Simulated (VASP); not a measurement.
## HfPb3S2 (an interface model): single point with revPBE+D3(BJ)

HfPb3S2 (an interface model):

```
Pb S Hf
1.0
     3.60952    0.00000    0.00000
    -1.80476    3.12594    0.00000
     0.00000    0.00000   25.47953
Pb S Hf
3 2 1
Cartesian
  0.0000 0.0000 7.0000
  1.8048 1.0420 9.8429
  0.0000 2.0840 12.5465
  1.8048 1.0420 15.2455
  3.6095 0.0000 18.2008
  0.0000 2.0840 16.7576
```

```json
{
  "Program": "VASP 6.6.1",
  "Task": "single point",
  "Functional": "revPBE",
  "Dispersion": "D3(BJ)",
  "Potentials or basis": "VASP PAW PBE potentials, release 64 (Pb_d, S, Hf_pv)",
  "Cutoff": "400 eV",
  "k mesh": "8 × 8 × 1",
  "Occupations": "methfessel-paxton, width 0.1 eV",
  "Spin": "no spin polarisation",
  "Dipole correction": "yes",
  "Further INCAR settings": "ALGO = Normal; EDIFF = 1e-06; NBANDS = 41; NELMDL = -8"
}
```

```json
{
  "Largest force": "0.062 eV/Å",
  "Band gap on the k mesh": "zero (bands 32 and 33 overlap by 1.75 eV)",
  "Dispersion energy per atom": "-0.590 eV"
}
```

Forces on the atoms (eV/Å):
```
Pb   0.000  0.000 -0.014
Pb   0.000  0.000  0.011
Pb   0.000  0.000  0.009
S    0.000  0.000  0.036
S    0.000  0.000 -0.062
Hf   0.000  0.000  0.020
```

Levels at points of the mesh, in eV from the Fermi level:
| k point | band 28 | band 29 | band 30 | band 31 | band 32 | band 33 | band 34 | band 35 | band 36 | band 37 |
| --- | --- | --- | --- | --- | --- | --- | --- | --- | --- | --- |
| (0.00, 0.00, 0.00) | -2.03 | -1.47 | -1.47 | 0.40 | 0.87 | 0.87 | 1.44 | 2.94 | 3.95 | 4.19 |
| (0.50, 0.00, 0.00) | -3.43 | -3.07 | -2.47 | -2.43 | -1.95 | -0.16 | 1.11 | 1.40 | 1.91 | 3.02 |

It took 4.1 min on 1 thread of Intel Xeon 8481C, on a shared host, peak memory 0.33 GiB.

Caveat: the PAW data sets were made with another functional, which shifts forces and pressure a little; spin-orbit coupling is left out, which moves the levels of the heavy elements.
